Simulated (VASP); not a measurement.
# GaN (Imm2) in VASP: a series of runs

Runs on GaN. Level: PBEsol. Tasks: single point.

Everything below comes from runs of VASP 6.6.1. Logs are shortened: lines on timing, memory, paths and dates and some standing lists are left out, and cuts for length are marked.

## (1) The cell of the first run

It takes space group Imm2 (No. 44, orthorhombic). The conventional cell has a = 3.008 Å, b = 3.366 Å, c = 4.507 Å, α = 90.00°, β = 90.00°, γ = 90.00°. Ga (site symmetry mm2) has 4 N at 1.88 to 2.03 Å within 2.5 Å. Within 2.5 Å of N (site symmetry mm2) lie 4 Ga at 1.88 to 2.03 Å.

## (2) Single point, PBEsol (strain +0.1125 x Voigt [0, 0, 0, 0, 0, 1])

The input, INCAR:

```
PREC = Accurate
ENCUT = 520
EDIFF = 1E-7
ISMEAR = 0
SIGMA = 0.05
LREAL = F
LASPH = T
NELM = 80
ALGO = Normal
ISIF = 2
LWAVE = F
LCHARG = F
GGA = PS
NBANDS = 16
```

The input, KPOINTS:

```
Automatic mesh
0
Gamma
  10 10 10
```

The input, POSCAR:

```
GaN
1.0
    0.1267594092      2.2535006075      2.2535006075
    2.2535006075      0.1267594092      2.2535006075
    2.3802600167      2.3802600167      0.0000000000
Ga N
1 1
Direct
    0.0000000000      0.0000000000      0.0000000000
    0.7500000000      0.7500000000      0.7500000000
```

Potentials or basis: VASP PAW PBE potentials, release 64 (Ga_d, N).

The run is started by

```bash
> cat potpaw_PBE.64/Ga_d/POTCAR potpaw_PBE.64/N/POTCAR > POTCAR
> mpirun -np 1 vasp_std > vasp.out
```

OUTCAR:

```text
PREC = Accurate
   ENCUT = 520
   EDIFF = 1E-7
   ISMEAR = 0
   LREAL = F
   LASPH = T
   NELM = 80
   ISIF = 2
   GGA = PS

 ion  position               nearest neighbor table
   1  0.000  0.000  0.000-   2 1.88   2 1.88   2 2.03   2 2.03
   2  0.750  0.750  0.750-   1 1.88   1 1.88   1 2.03   1 2.03

  LATTYP: Found a body centered orthorhombic cell.
 ALAT       =     3.0076662463
 B/A-ratio  =     1.1192052980
 C/A-ratio  =     1.4985044370

  Lattice vectors:

 A1 = (   2.2535006075,   0.1267594092,  -2.2535006075)
 A2 = (  -2.2535006075,  -0.1267594092,  -2.2535006075)
 A3 = (   0.1267594092,   2.2535006075,   2.2535006075)

Analysis of symmetry for initial positions (statically):
=====================================================================
 Subroutine PRICEL returns:
 Original cell was already a primitive cell.

 Routine SETGRP: Setting up the symmetry group for a
 body centered orthorhombic supercell.

 Subroutine GETGRP returns: Found  4 space group operations
 (whereof  4 operations were pure point group operations)
 out of a pool of  8 trial point group operations.

The static configuration has the point symmetry C_2v.

Analysis of symmetry for dynamics (positions and initial velocities):
=====================================================================
 Subroutine PRICEL returns:
 Original cell was already a primitive cell.

 Routine SETGRP: Setting up the symmetry group for a
 body centered orthorhombic supercell.

 Subroutine GETGRP returns: Found  4 space group operations
 (whereof  4 operations were pure point group operations)
 out of a pool of  8 trial point group operations.

The dynamic configuration has the point symmetry C_2v.

 Subroutine INISYM returns: Found  4 space group operations
 (whereof  4 operations are pure point group operations),
 and found     1 'primitive' translations

----------------------------------------------------------------------------------------

                                     Primitive cell

  volume of cell :      22.8153

  direct lattice vectors                    reciprocal lattice vectors
     0.126759409  2.253500607  2.253500607    -0.235101478  0.235101478  0.221877020
     2.253500607  0.126759409  2.253500607     0.235101478 -0.235101478  0.221877020
     2.380260017  2.380260017  0.000000000     0.210061084  0.210061084 -0.221877020

  length of vectors
     3.189451038  3.189451038  3.366195998     0.399718429  0.399718429  0.370783940

  position of ions in fractional coordinates (direct lattice)
     0.000000000  0.000000000  0.000000000
     0.750000000  0.750000000  0.750000000

  ion indices of the primitive-cell ions
   primitive index   ion index
                 1           1
                 2           2

----------------------------------------------------------------------------------------

 KPOINTS: Automatic mesh

Automatic generation of k-mesh.
 Grid dimensions read from file:
 generate k-points for:   10   10   10

 Generating k-lattice:

  Cartesian coordinates                     Fractional coordinates (reciprocal lattice)
    -0.023510148  0.023510148  0.022187702     0.100000000  0.000000000  0.000000000
     0.023510148 -0.023510148  0.022187702     0.000000000  0.100000000  0.000000000
     0.021006108  0.021006108 -0.022187702     0.000000000  0.000000000  0.100000000

  Length of vectors
     0.039971843  0.039971843  0.037078394

  Shift w.r.t. Gamma in fractional coordinates (k-lattice)
     0.000000000  0.000000000  0.000000000

 Subroutine IBZKPT returns following result:
 ===========================================

 Found    171 irreducible k-points:

 Following reciprocal coordinates:
            Coordinates               Weight
  0.000000  0.000000  0.000000      1.000000
  0.100000 -0.000000  0.000000      4.000000
  0.200000 -0.000000  0.000000      4.000000
  0.300000  0.000000  0.000000      4.000000
  0.400000 -0.000000  0.000000      4.000000
  0.500000 -0.000000  0.000000      2.000000
[... 16 lines left out ...]
  0.300000  0.300000  0.000000      2.000000
  0.400000  0.300000  0.000000      4.000000
 [... further k-points ...]
   k-points           NKPTS =    171   k-points in BZ     NKDIM =    171   number of bands    NBANDS=     16
   number of dos      NEDOS =    301   number of ions     NIONS =      2
   total plane-waves  NPLWV =  16128
   dimension x,y,z NGX =    24 NGY =   24 NGZ =   28
   dimension x,y,z NGXF=    48 NGYF=   48 NGZF=   56
   ions per type =               1   1
   NGX,Y,Z   is equivalent  to a cutoff of  12.51, 12.51, 13.83 a.u.
   NGXF,Y,Z  is equivalent  to a cutoff of  25.02, 25.02, 27.66 a.u.
 SYSTEM =  unknown system
   PREC   = accura    normal or accurate (medium, high low for compatibility)
   ISTART =      0    job   : 0-new  1-cont  2-samecut
   ICHARG =      2    charge: 1-file 2-atom 10-const
   ISPIN  =      1    spin polarized calculation?
   LNONCOLLINEAR =      F non collinear calculations
   LSORBIT =      F    spin-orbit coupling
   LASPH  =      T    aspherical Exc in radial PAW
   ENCUT  =  520.0 eV  38.22 Ry    6.18 a.u.   5.93  5.93  6.26*2*pi/ulx,y,z
   NELM   =     80;   NELMIN=  2; NELMDL= -5     # of ELM steps
   EDIFF  = 0.1E-06   stopping-criterion for ELM
   LREAL  =      F    real-space projection
   EDIFFG = 0.1E-05   stopping-criterion for IOM
   NSW    =      0    number of steps for IOM
   IBRION =     -1    ionic relax: 0-MD 1-quasi-New 2-CG
   NFREE  =      0    steps in history (QN), initial steepest desc. (CG)
   ISIF   =      2    stress and relaxation
   ISYM   =      2    0-nonsym 1-usesym 2-fastsym
   POTIM  = 0.5000    time-step for ionic-motion
   TEBEG  =    0.0;   TEEND  =   0.0 temperature during run
   PSTRESS=    0.0 pullay stress
   NELECT =      18.0000    total number of electrons
   NUPDOWN=      -1.0000    fix difference up-down
   EMIN   =  10.00;   EMAX   =-10.00  energy-range for DOS
   EFERMI =   0.00;   METHOD = LEGACY
   ISMEAR =     0;   SIGMA  =   0.05  broadening in eV -4-tet -1-fermi 0-gaus
   EFERMI_NEDOS =   21; number of points for ismear=-14 and -15
   IALGO  =     38    algorithm
   IMIX   =      4    mixing-type and parameters
     AMIX     =   0.40;   BMIX     =  1.00
     AMIX_MAG =   1.60;   BMIX_MAG =  1.00
  volume/ion in A,a.u.               =      11.41        76.98
  Fermi-wavevector in a.u.,A,eV,Ry     =   1.512714  2.858615 31.134252  2.288303
  Thomas-Fermi vector in A             =   2.622601
   LORBIT       =      0    0 simple, 1 ext, 2 COOP (PROOUT), +10 PAW based schemes
   GGA     = PS    functional components
   LHFCALC =     F    Hartree Fock is set to
   AEXX    =    0.0000 exact exchange contribution
   IVDW    =     0    specifies the selected vdW correction
   LEPSILON=     F    determine dielectric tensor
   LRPA    =     F    only Hartree local field effects (RPA)
 non-spin polarized calculation
 Gauss-broadening in eV      SIGMA  =   0.05
  energy-cutoff  :      520.00
  volume of cell :       22.82
 maximum number of plane-waves:       632
   NGX = 11   NGY = 11   NGZ = 13

 number of electron      17.9999996 magnetization

 Free energy of the ion-electron system (eV)
  ---------------------------------------------------
  ext. energy  EPLUGINS =         0.00000000
  ---------------------------------------------------
  free energy    TOTEN  =       -12.95009278 eV

  energy without entropy =      -12.95009278  energy(sigma->0) =      -12.95009278

 E-fermi :   5.6920     XC(G=0): -11.9152

 val. band max:        5.4450601919   @ k =   0.0000   0.0000   0.0000
 cond. band min:       6.6686604216   @ k =   0.0000   0.0000   0.0000
 fundamental gap:      1.2236002297
 Fermi energy:         5.6920423269

 k-point     1 :       0.0000    0.0000    0.0000
  band No.  band energies     occupation
      1     -10.8361      2.00000
      2      -8.2512      2.00000
      3      -8.2405      2.00000
      4      -8.2377      2.00000
      5      -7.9137      2.00000
      6      -7.9092      2.00000
[... 8 lines left out ...]
     15      23.2863      0.00000
     16      24.3832      0.00000

 k-point     2 :       0.1000   -0.0000    0.0000
  band No.  band energies     occupation
      1     -10.7104      2.00000
      2      -8.2400      2.00000
      3      -8.2211      2.00000
      4      -8.1953      2.00000
      5      -7.9151      2.00000
      6      -7.9146      2.00000
[... 8 lines left out ...]
     15      21.9882      0.00000
     16      23.1686      0.00000

 k-point     3 :       0.2000   -0.0000    0.0000
  band No.  band energies     occupation
      1     -10.3957      2.00000
      2      -8.1893      2.00000
      3      -8.1836      2.00000
      4      -8.0362      2.00000
      5      -7.9224      2.00000
      6      -7.9072      2.00000
[... 8 lines left out ...]
     15      21.0722      0.00000
     16      22.2643      0.00000

 k-point     4 :       0.3000    0.0000    0.0000
  band No.  band energies     occupation
      1     -10.0729      2.00000
      2      -8.1550      2.00000
      3      -8.1421      2.00000
      4      -7.9129      2.00000
      5      -7.8997      2.00000
      6      -7.5782      2.00000
[... 8 lines left out ...]
     15      21.2171      0.00000
     16      23.0617      0.00000

 k-point     5 :       0.4000   -0.0000    0.0000
  band No.  band energies     occupation
      1      -9.8952      2.00000
      2      -8.1499      2.00000
      3      -8.1249      2.00000
      4      -7.8862      2.00000
      5      -7.8568      2.00000
      6      -6.8560      2.00000
[... 8 lines left out ...]
     15      22.5982      0.00000
     16      24.7480      0.00000

 k-point     6 :       0.5000   -0.0000    0.0000
  band No.  band energies     occupation
      1      -9.8479      2.00000
      2      -8.1517      2.00000
      3      -8.1227      2.00000
      4      -7.8720      2.00000
      5      -7.8365      2.00000
      6      -6.4058      2.00000
[... 8 lines left out ...]
     15      23.6206      0.00000
     16      25.8923      0.00000

 k-point     7 :       0.1000    0.1000    0.0000
  band No.  band energies     occupation
      1     -10.6891      2.00000
      2      -8.2292      2.00000
      3      -8.2078      2.00000
      4      -8.2056      2.00000
      5      -7.9235      2.00000
      6      -7.9020      2.00000
[... 8 lines left out ...]
     15      23.9166      0.00000
     16      24.3182      0.00000

 k-point     8 :       0.2000    0.1000    0.0000
  band No.  band energies     occupation
      1     -10.4531      2.00000
      2      -8.2101      2.00000
      3      -8.1694      2.00000
      4      -8.0966      2.00000
      5      -7.9160      2.00000
      6      -7.8981      2.00000
[... 8 lines left out ...]
     15      23.1522      0.00000
     16      24.1529      0.00000

 k-point     9 :       0.3000    0.1000    0.0000
  band No.  band energies     occupation
      1     -10.1366      2.00000
      2      -8.1721      2.00000
      3      -8.1336      2.00000
      4      -7.9751      2.00000
      5      -7.8906      2.00000
      6      -7.6849      2.00000
[... 8 lines left out ...]
     15      22.8581      0.00000
     16      23.1937      0.00000
[... 172 lines left out ...]
 k-point    19 :       0.5000    0.2000    0.0000
  band No.  band energies     occupation
      1      -9.7897      2.00000
      2      -8.1403      2.00000
      3      -8.0589      2.00000
      4      -7.9538      2.00000
      5      -7.8640      2.00000
      6      -6.3916      2.00000
[... 8 lines left out ...]
     15      24.8893      0.00000
     16      25.8324      0.00000

 k-point    20 :      -0.4000    0.2000    0.0000
  band No.  band energies     occupation
      1      -9.7719      2.00000
      2      -8.1337      2.00000
      3      -8.0685      2.00000
      4      -7.9030      2.00000
      5      -7.8959      2.00000
      6      -6.1416      2.00000
[... 8 lines left out ...]
     15      22.8118      0.00000
     16      25.6553      0.00000

 k-point    21 :      -0.3000    0.2000    0.0000
  band No.  band energies     occupation
      1      -9.8213      2.00000
      2      -8.1189      2.00000
      3      -8.0810      2.00000
      4      -7.9440      2.00000
      5      -7.8899      2.00000
      6      -6.6524      2.00000
[... 8 lines left out ...]
     15      23.0168      0.00000
     16      25.7895      0.00000

 k-point    22 :      -0.2000    0.2000    0.0000
  band No.  band energies     occupation
      1      -9.9610      2.00000
      2      -8.1144      2.00000
      3      -8.1109      2.00000
      4      -7.9661      2.00000
      5      -7.9105      2.00000
      6      -7.3435      2.00000
[... 8 lines left out ...]
     15      22.7669      0.00000
     16      25.3463      0.00000

 k-point    23 :       0.3000    0.3000    0.0000
  band No.  band energies     occupation
      1      -9.9607      2.00000
      2      -8.1025      2.00000
      3      -8.0906      2.00000
      4      -8.0161      2.00000
      5      -7.8597      2.00000
      6      -7.4510      2.00000
[... 8 lines left out ...]
     15      27.4002      0.00000
     16      27.7090      0.00000

 k-point    24 :       0.4000    0.3000    0.0000
  band No.  band energies     occupation
      1      -9.8298      2.00000
      2      -8.1186      2.00000
      3      -8.0617      2.00000
      4      -7.9772      2.00000
      5      -7.8502      2.00000
      6      -6.9813      2.00000
[... 8 lines left out ...]
     15      27.3254      0.00000
     16      27.7386      0.00000

 [... further k-points ...]
[... 5 lines left out ...]
  --------------------------------------------------------------------------------------
  -------------------------------------------------------------------------------------
  Total        0.3420133      0.3420133      0.1363416     -3.0644266      0.0000000      0.0000000
  in kB       24.0174446     24.0174446      9.5744133   -215.1954507      0.0000000      0.0000000
  external PRESSURE =      19.2031009 kB  Pullay stress =       0.0000000 kB

 VOLUME and BASIS-vectors are now :
 -----------------------------------------------------------------------------
  energy-cutoff  :      520.00
  volume of cell :       22.82
      direct lattice vectors                 reciprocal lattice vectors
     0.126759409  2.253500607  2.253500607    -0.235101478  0.235101478  0.221877020
     2.253500607  0.126759409  2.253500607     0.235101478 -0.235101478  0.221877020
     2.380260017  2.380260017  0.000000000     0.210061084  0.210061084 -0.221877020

 POSITION                                       TOTAL-FORCE (eV/Angst)
 -----------------------------------------------------------------------------------
      0.00000      0.00000      0.00000        -0.000000     -0.000000     -0.934140
      3.57039      3.57039      3.38025         0.000000      0.000000      0.934140
 -----------------------------------------------------------------------------------
    total drift:                                0.000001      0.000001     -0.000075

  FREE ENERGIE OF THE ION-ELECTRON SYSTEM (eV)
  ---------------------------------------------------
  free  energy   TOTEN  =       -12.9500927764 eV

  energy  without entropy=      -12.9500927764  energy(sigma->0) =      -12.95009278
```

It took 47 s on 1 thread of Intel Xeon 8259CL, shared host; peak memory 0.19 GiB.

Results:

| Item | Value |
| --- | --- |
| Free energy | -12.9501 eV |
| Pressure | 1.9 GPa |
| Largest force | 0.934 eV/Å |
| Band gap on the k mesh | 1.22 eV, direct |

Forces in eV/Å, atoms in the order of the input:
```
Ga   0.000  0.000 -0.934
N    0.000  0.000  0.934
```

Levels at points of the mesh, in eV from the valence-band top:
```tsv
k point	band 7	band 8	band 9	band 10	band 11	band 12
(0.00, 0.00, 0.00)	-0.46	-0.33	0.00	1.22	8.65	10.29
(0.50, 0.00, 0.00)	-7.30	-1.49	-1.46	3.84	8.43	9.06
(0.50, 0.50, 0.00)	-6.46	-3.66	-2.26	2.58	6.91	11.31
(0.00, 0.00, 0.50)	-7.47	-1.06	-0.88	4.66	8.00	10.24
(0.50, 0.00, 0.50)	-6.44	-3.00	-2.96	2.99	6.31	10.93
```

Caveat: the cell differs from its parent crystal (strain +0.1125 x Voigt [0, 0, 0, 0, 0, 1]); the PAW data sets were made with another functional, which shifts forces and pressure a little.

## (3) Single point, PBEsol (strain +0.1312 x Voigt [0, 0, 0, 0, 0, 1])

The input, INCAR:

```
  PREC = Accurate
  ENCUT = 520
  EDIFF = 1E-7
  ISMEAR = 0
  SIGMA = 0.05
  LREAL = False
  LASPH = True
  NELM = 80
  ALGO = Normal
  ISIF = 2
  LWAVE = False
  LCHARG = False
  GGA = PS
  NBANDS = 16
```

The input, KPOINTS:

```
regular mesh
0
Gamma
  10 10 10
```

The input, POSCAR:

```
GaN
1.0
    0.1478296399      2.2535006075      2.2535006075
    2.2535006075      0.1478296399      2.2535006075
    2.4013302474      2.4013302474      0.0000000000
Ga N
1 1
Direct
    0.0000000000      0.0000000000      0.0000000000
    0.7500000000      0.7500000000      0.7500000000
```

Potentials or basis: VASP PAW PBE potentials, release 64 (Ga_d, N).

The run is started by

```bash
> cat potpaw_PBE.64/Ga_d/POTCAR potpaw_PBE.64/N/POTCAR > POTCAR
> mpirun -np 1 vasp_std > vasp.out
```

Run time: 51 s. Hardware: 1 thread of Intel Xeon 8259CL, shared host; peak memory 0.19 GiB.

The run converged. Its results:

```
Free energy            : -12.8871 eV
Pressure               : 3.1 GPa
Largest force          : 1.110 eV/Å
Band gap on the k mesh : 1.10 eV, direct
```

Forces on the atoms (eV/Å):
```
Ga   0.000  0.000 -1.110
N    0.000  0.000  1.110
```

Stress tensor (GPa, compression positive):
```
  3.75 -25.24   0.00
-25.24   3.75   0.00
  0.00   0.00   1.79
```

Levels at points of the mesh, in eV from the valence-band top:
| k point | band 6 | band 7 | band 8 | band 9 | band 10 | band 11 | band 12 | band 13 |
| --- | --- | --- | --- | --- | --- | --- | --- | --- |
| (0.00, 0.00, 0.00) | -13.41 | -0.54 | -0.41 | 0.00 | 1.10 | 8.39 | 10.36 | 11.67 |
| (0.50, 0.00, 0.00) | -11.86 | -7.34 | -1.60 | -1.54 | 3.72 | 8.36 | 8.87 | 10.26 |
| (0.50, 0.50, 0.00) | -11.78 | -6.52 | -3.82 | -2.18 | 2.41 | 7.06 | 11.26 | 12.90 |
| (0.00, 0.00, 0.50) | -12.39 | -7.54 | -1.09 | -0.86 | 4.64 | 7.88 | 10.28 | 11.42 |
| (0.50, 0.00, 0.50) | -11.65 | -6.50 | -3.05 | -3.00 | 2.94 | 6.26 | 10.77 | 13.45 |

Caveat: the cell differs from its parent crystal (strain +0.1312 x Voigt [0, 0, 0, 0, 0, 1]); the PAW data sets were made with another functional, which shifts forces and pressure a little.
